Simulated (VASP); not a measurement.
# Ti3Te3Mo2 (P-62m) in VASP: single point with PBE

Aim: the single point of Ti3Te3Mo2 with PBE.

Program: VASP 6.6.1. These are calculated values, not measurements. Logs are shortened: lines on timing, memory, paths and dates and some standing lists are left out, and cuts for length are marked.

## 1. The cell of the first run

It takes space group P-62m (No. 189, hexagonal). The conventional cell has a = 7.465 Å, b = 7.465 Å, c = 3.474 Å, α = 90.00°, β = 90.00°, γ = 120.00°. Ti (site symmetry m2m) has 6 Te at 2.80 to 3.35 Å and 4 Mo at 2.80 Å and 6 Ti at 3.47 to 3.81 Å within 3.9 Å. Te (site symmetry m2m) has 2 Mo at 2.78 Å and 6 Ti at 2.80 to 3.35 Å and 4 Te at 3.43 to 3.47 Å within 3.7 Å. Mo (site symmetry -6) has 3 Te at 2.78 Å and 6 Ti at 2.80 Å and 2 Mo at 3.47 Å within 3.7 Å.

The cell was generated, and may not be a known phase.

## 2. Single point, PBE

The input, INCAR:

```
PREC = Accurate ; ENCUT = 500
EDIFF = 1E-6 ; ISMEAR = 0
SIGMA = 0.2 ; LREAL = False
LASPH = True ; NELM = 120
ALGO = Normal ; ISIF = 2
LWAVE = False ; LCHARG = False
GGA = PE ; NBANDS = 51
GGA_COMPAT = False
```

The input, KPOINTS:

```
Automatic mesh
0
Gamma
  3 3 5
```

The input, POSCAR:

```
Ti3Te3Mo2
1.0
    7.4645968080     -0.0000000028      0.0000000000
   -3.7322984016      6.4645304661      0.0000000000
    0.0000000000      0.0000000000      3.4735773116
Ti Te Mo
3 3 2
Direct
    0.4405852536      0.0000000000      0.5000000000
    0.5594147464      0.5594147464      0.5000000000
    0.0000000000      0.4405852536      0.5000000000
    0.7345802669      0.0000000000      0.0000000000
    0.2654197331      0.2654197331      0.0000000000
    0.0000000000      0.7345802669      0.0000000000
    0.3333333333      0.6666666667      0.0000000000
    0.6666666667      0.3333333333      0.0000000000
```

Potentials or basis: VASP PAW PBE potentials, release 64 (Ti_sv, Te, Mo_sv).

Started as:

```bash
$ cat potpaw_PBE.64/Ti_sv/POTCAR potpaw_PBE.64/Te/POTCAR potpaw_PBE.64/Mo_sv/POTCAR > POTCAR
$ mpirun -np 1 vasp_std > vasp.out
```

OUTCAR:

```text
PREC = Accurate
   ENCUT = 500
   EDIFF = 1E-6
   ISMEAR = 0
   LREAL = False
   LASPH = True
   NELM = 120
   ISIF = 2
   GGA = PE

 ion  position               nearest neighbor table
   1  0.441  0.000  0.500-   4 2.80   4 2.80   7 2.80   7 2.80   8 2.80   8 2.80
   2  0.559  0.559  0.500-   5 2.80   5 2.80   8 2.80   8 2.80   7 2.80   7 2.80
   3  0.000  0.441  0.500-   6 2.80   6 2.80   8 2.80   8 2.80   7 2.80   7 2.80
   4  0.735  0.000  0.000-   8 2.78   7 2.78   1 2.80   1 2.80   5 3.43   6 3.43
   5  0.265  0.265  0.000-   7 2.78   8 2.78   2 2.80   2 2.80   6 3.43   4 3.43
   6  0.000  0.735  0.000-   7 2.78   8 2.78   3 2.80   3 2.80   5 3.43   4 3.43
   7  0.333  0.667  0.000-   6 2.78   4 2.78   5 2.78   1 2.80   1 2.80   3 2.80   3 2.80   2 2.80
                             2 2.80
   8  0.667  0.333  0.000-   4 2.78   6 2.78   5 2.78   3 2.80   3 2.80   1 2.80   1 2.80   2 2.80
                             2 2.80

  LATTYP: Found a hexagonal cell.
 ALAT       =     7.4645968080
 C/A-ratio  =     0.4653402456

  Lattice vectors:

 A1 = (   7.4645968080,  -0.0000000028,   0.0000000000)
 A2 = (  -3.7322984016,   6.4645304661,   0.0000000000)
 A3 = (   0.0000000000,   0.0000000000,   3.4735773116)

Analysis of symmetry for initial positions (statically):
=====================================================================
 Subroutine PRICEL returns:
 Original cell was already a primitive cell.

 Routine SETGRP: Setting up the symmetry group for a
 hexagonal supercell.

 Subroutine GETGRP returns: Found 12 space group operations
 (whereof 12 operations were pure point group operations)
 out of a pool of 24 trial point group operations.

The static configuration has the point symmetry D_3h.

Analysis of symmetry for dynamics (positions and initial velocities):
=====================================================================
 Subroutine PRICEL returns:
 Original cell was already a primitive cell.

 Routine SETGRP: Setting up the symmetry group for a
 hexagonal supercell.

 Subroutine GETGRP returns: Found 12 space group operations
 (whereof 12 operations were pure point group operations)
 out of a pool of 24 trial point group operations.

The dynamic configuration has the point symmetry D_3h.

 Subroutine INISYM returns: Found 12 space group operations
 (whereof 12 operations are pure point group operations),
 and found     1 'primitive' translations

----------------------------------------------------------------------------------------

                                     Primitive cell

  volume of cell :     167.6179

  direct lattice vectors                    reciprocal lattice vectors
     7.464596808 -0.000000003  0.000000000     0.133965709  0.077345138  0.000000000
    -3.732298402  6.464530466  0.000000000     0.000000000  0.154690276  0.000000000
     0.000000000  0.000000000  3.473577312     0.000000000  0.000000000  0.287887647

  length of vectors
     7.464596808  7.464596808  3.473577312     0.154690276  0.154690276  0.287887647

  position of ions in fractional coordinates (direct lattice)
     0.440585254  0.000000000  0.500000000
     0.559414746  0.559414746  0.500000000
     1.000000000  0.440585254  0.500000000
     0.734580267  0.000000000  0.000000000
     0.265419733  0.265419733  0.000000000
     1.000000000  0.734580267  0.000000000
     0.333333333  0.666666667  0.000000000
     0.666666667  0.333333333  0.000000000

  ion indices of the primitive-cell ions
   primitive index   ion index
                 1           1
                 2           2
                 3           3
                 4           4
                 5           5
                 6           6
                 7           7
                 8           8

----------------------------------------------------------------------------------------

 KPOINTS: Automatic mesh

Automatic generation of k-mesh.
 Grid dimensions read from file:
 generate k-points for:    3    3    5

 Generating k-lattice:

  Cartesian coordinates                     Fractional coordinates (reciprocal lattice)
     0.044655236  0.025781713  0.000000000     0.333333333 -0.000000000  0.000000000
     0.000000000  0.051563425  0.000000000     0.000000000  0.333333333  0.000000000
     0.000000000  0.000000000  0.057577529     0.000000000  0.000000000  0.200000000

  Length of vectors
     0.051563425  0.051563425  0.057577529

  Shift w.r.t. Gamma in fractional coordinates (k-lattice)
     0.000000000  0.000000000  0.000000000

 Subroutine IBZKPT returns following result:
 ===========================================

 Found      9 irreducible k-points:

 Following reciprocal coordinates:
            Coordinates               Weight
  0.000000  0.000000  0.000000      1.000000
  0.333333  0.000000  0.000000      6.000000
  0.333333  0.333333  0.000000      2.000000
  0.000000  0.000000  0.200000      2.000000
  0.333333  0.000000  0.200000     12.000000
  0.333333  0.333333  0.200000      4.000000
  0.000000  0.000000  0.400000      2.000000
  0.333333  0.000000  0.400000     12.000000
  0.333333  0.333333  0.400000      4.000000
   k-points           NKPTS =      9   k-points in BZ     NKDIM =      9   number of bands    NBANDS=     51
   number of dos      NEDOS =    301   number of ions     NIONS =      8
   total plane-waves  NPLWV =  81648
   dimension x,y,z NGX =    54 NGY =   54 NGZ =   28
   dimension x,y,z NGXF=   108 NGYF=  108 NGZF=   56
   ions per type =               3   3   2
   NGX,Y,Z   is equivalent  to a cutoff of  12.03, 12.03, 13.40 a.u.
   NGXF,Y,Z  is equivalent  to a cutoff of  24.05, 24.05, 26.80 a.u.
 SYSTEM =  unknown system
   PREC   = accura    normal or accurate (medium, high low for compatibility)
   ISTART =      0    job   : 0-new  1-cont  2-samecut
   ICHARG =      2    charge: 1-file 2-atom 10-const
   ISPIN  =      1    spin polarized calculation?
   LNONCOLLINEAR =      F non collinear calculations
   LSORBIT =      F    spin-orbit coupling
   LASPH  =      T    aspherical Exc in radial PAW
   ENCUT  =  500.0 eV  36.75 Ry    6.06 a.u.  13.61 13.61  6.33*2*pi/ulx,y,z
   NELM   =    120;   NELMIN=  2; NELMDL= -5     # of ELM steps
   EDIFF  = 0.1E-05   stopping-criterion for ELM
   LREAL  =      F    real-space projection
   EDIFFG = 0.1E-04   stopping-criterion for IOM
   NSW    =      0    number of steps for IOM
   IBRION =     -1    ionic relax: 0-MD 1-quasi-New 2-CG
   NFREE  =      0    steps in history (QN), initial steepest desc. (CG)
   ISIF   =      2    stress and relaxation
   ISYM   =      2    0-nonsym 1-usesym 2-fastsym
   POTIM  = 0.5000    time-step for ionic-motion
   TEBEG  =    0.0;   TEEND  =   0.0 temperature during run
   PSTRESS=    0.0 pullay stress
   NELECT =      82.0000    total number of electrons
   NUPDOWN=      -1.0000    fix difference up-down
   EMIN   =  10.00;   EMAX   =-10.00  energy-range for DOS
   EFERMI =   0.00;   METHOD = LEGACY
   ISMEAR =     0;   SIGMA  =   0.20  broadening in eV -4-tet -1-fermi 0-gaus
   EFERMI_NEDOS =   21; number of points for ismear=-14 and -15
   IALGO  =     38    algorithm
   IMIX   =      4    mixing-type and parameters
     AMIX     =   0.40;   BMIX     =  1.00
     AMIX_MAG =   1.60;   BMIX_MAG =  1.00
  volume/ion in A,a.u.               =      20.95       141.39
  Fermi-wavevector in a.u.,A,eV,Ry     =   1.289949  2.437651 22.639679  1.663969
  Thomas-Fermi vector in A             =   2.421811
   LORBIT       =      0    0 simple, 1 ext, 2 COOP (PROOUT), +10 PAW based schemes
   GGA     = PE    functional components
   LHFCALC =     F    Hartree Fock is set to
   AEXX    =    0.0000 exact exchange contribution
   IVDW    =     0    specifies the selected vdW correction
   LEPSILON=     F    determine dielectric tensor
   LRPA    =     F    only Hartree local field effects (RPA)
 non-spin polarized calculation
 Gauss-broadening in eV      SIGMA  =   0.20
  energy-cutoff  :      500.00
  volume of cell :      167.62
 maximum number of plane-waves:      4270
 NGX is ok and might be reduce to    54

 number of electron      81.9999996 magnetization

 Free energy of the ion-electron system (eV)
  ---------------------------------------------------
  ext. energy  EPLUGINS =         0.00000000
  ---------------------------------------------------
  free energy    TOTEN  =       -55.39547479 eV

  energy without entropy =      -55.26921298  energy(sigma->0) =      -55.33234389

 E-fermi :   9.2991     XC(G=0): -11.0694

 val. band max:        9.2743479147   @ k =   0.3333   0.3333   0.2000
 cond. band min:       9.3026190676   @ k =   0.3333   0.0000   0.2000
 fundamental gap:      0.0282711529
 Fermi energy:         9.2991013916

 k-point     1 :       0.0000    0.0000    0.0000
  band No.  band energies     occupation
      1     -51.1323      2.00000
      2     -51.1302      2.00000
      3     -47.8388      2.00000
      4     -47.8388      2.00000
      5     -47.8376      2.00000
      6     -25.3941      2.00000
[... 43 lines left out ...]
     50      11.1104      0.00000
     51      11.1118      0.00000

 k-point     2 :       0.3333    0.0000    0.0000
  band No.  band energies     occupation
      1     -51.1319      2.00000
      2     -51.1306      2.00000
      3     -47.8388      2.00000
      4     -47.8386      2.00000
      5     -47.8379      2.00000
      6     -25.3904      2.00000
[... 43 lines left out ...]
     50      10.8082      0.00000
     51      11.0147      0.00000

 k-point     3 :       0.3333    0.3333    0.0000
  band No.  band energies     occupation
      1     -51.1312      2.00000
      2     -51.1312      2.00000
      3     -47.8388      2.00000
      4     -47.8382      2.00000
      5     -47.8382      2.00000
      6     -25.3865      2.00000
[... 313 lines left out ...]
     50      11.0209      0.00000
     51      11.1271      0.00000

 k-point     9 :       0.3333    0.3333    0.4000
  band No.  band energies     occupation
      1     -51.1255      2.00000
      2     -51.1255      2.00000
      3     -47.8354      2.00000
      4     -47.8354      2.00000
      5     -47.8345      2.00000
      6     -25.3880      2.00000
[... 43 lines left out ...]
     50      10.8609      0.00000
     51      10.8611      0.00000

------------------------ aborting loop because EDIFF is reached ----------------------------------------

  FORCE on cell =-STRESS in cart. coord.  units (eV):
  Direction    XX          YY          ZZ          XY          YZ          ZX
  --------------------------------------------------------------------------------------
  -------------------------------------------------------------------------------------
  Total       -0.3046012     -0.3046012     -0.3307066      0.0000000      0.0000000      0.0000000
  in kB       -2.9115343     -2.9115343     -3.1610628      0.0000000      0.0000000      0.0000000
  external PRESSURE =      -2.9947105 kB  Pullay stress =       0.0000000 kB

 VOLUME and BASIS-vectors are now :
 -----------------------------------------------------------------------------
  energy-cutoff  :      500.00
  volume of cell :      167.62
      direct lattice vectors                 reciprocal lattice vectors
     7.464596808 -0.000000003  0.000000000     0.133965709  0.077345138  0.000000000
    -3.732298402  6.464530466  0.000000000     0.000000000  0.154690276  0.000000000
     0.000000000  0.000000000  3.473577312     0.000000000  0.000000000  0.287887647

 POSITION                                       TOTAL-FORCE (eV/Angst)
 -----------------------------------------------------------------------------------
      3.28879     -0.00000      1.73679         0.055991     -0.000000      0.000000
      2.08790      3.61635      1.73679        -0.027995     -0.048489      0.000000
     -1.64440      2.84818      1.73679        -0.027995      0.048489      0.000000
      5.48335     -0.00000      0.00000        -0.065103      0.000000      0.000000
      0.99063      1.71581      0.00000         0.032552      0.056381      0.000000
     -2.74167      4.74872      0.00000         0.032552     -0.056381      0.000000
      0.00000      4.30969      0.00000        -0.000000      0.000000      0.000000
      3.73230      2.15484      0.00000        -0.000000     -0.000000      0.000000
 -----------------------------------------------------------------------------------
    total drift:                               -0.000001     -0.000002      0.000000

  FREE ENERGIE OF THE ION-ELECTRON SYSTEM (eV)
  ---------------------------------------------------
  free  energy   TOTEN  =       -55.3954747948 eV

  energy  without entropy=      -55.2692129799  energy(sigma->0) =      -55.33234389
```

It took 2.4 min on 1 thread of Intel Xeon 8481C, shared host; peak memory 0.3 GiB.

Results:

- Free energy: -55.3955 eV
- Pressure: -0.3 GPa
- Largest force: 0.065 eV/Å
- Band gap on the k mesh: zero (bands 41 and 42 overlap by 1.06 eV)

Forces in eV/Å, atoms in the order of the input:
```
Ti   0.056  0.000  0.000
Ti  -0.028 -0.048  0.000
Ti  -0.028  0.048  0.000
Te  -0.065  0.000  0.000
Te   0.033  0.056  0.000
Te   0.033 -0.056  0.000
Mo   0.000  0.000  0.000
Mo   0.000  0.000  0.000
```

Caveat: the k points lie up to 0.36 Å⁻¹ apart, too coarse for converged energies and pressures of a metal; spin-orbit coupling is left out, which moves the levels of the heavy elements.

The gap in the log of VASP goes by the Fermi energy; the results here count the filled bands.